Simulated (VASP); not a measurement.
The system is LaMg2.

```xyz
6
Lattice="6.0836 0.0000 0.0000 -3.0418 5.2686 0.0000 0.0000 0.0000 5.3542" Properties=species:S:1:pos:R:3 pbc="T T T"
La    3.0418    1.7562    2.6771
La    0.0000    3.5124    2.6771
Mg   -2.1284    3.6865    0.0000
Mg    4.2568    0.0000    0.0000
Mg    0.9134    1.5820    0.0000
Mg    0.0000    0.0000    2.6771
```

Base run:

- Program: VASP 6.6.1
- Functional: LDA
- Potentials or basis: VASP PAW LDA potentials, release 64 (La, Mg)
- Cutoff: 600 eV
- k mesh: 5 × 5 × 5
- Occupations: methfessel-paxton, width 0.1 eV
- Spin: no spin polarisation

Its results: band gap on the k mesh zero (bands 15 and 16 overlap by 0.12 eV); pressure -2.9 GPa; largest force 0.021 eV/Å.

Task: The run is repeated on the same cell with these changes: functional from LDA to PBEsol; potentials or basis from VASP PAW LDA potentials, release 64 (La, Mg) to VASP PAW PBE potentials, release 64 (La, Mg). What comes out?

Result: Band gap on the k mesh zero (bands 15 and 16 overlap by 0.12 eV); pressure -1.3 GPa; largest force 0.017 eV/Å.

Caveats: spin-orbit coupling is left out, which moves the levels of the heavy elements; the PAW data sets were made with another functional, which shifts forces and pressure a little (at least some runs).

Wall time of the runs with 6 atoms in the input: PBEsol single point, 2.1 min; LDA single point, 3.2 min. They ran on one MPI rank of Intel Xeon (Emerald Rapids). Launch command: `mpirun -np 1 vasp_std > vasp.out`. The times give a sense of scale, and aren't a controlled comparison. The hosts were shared, so the times are rough.
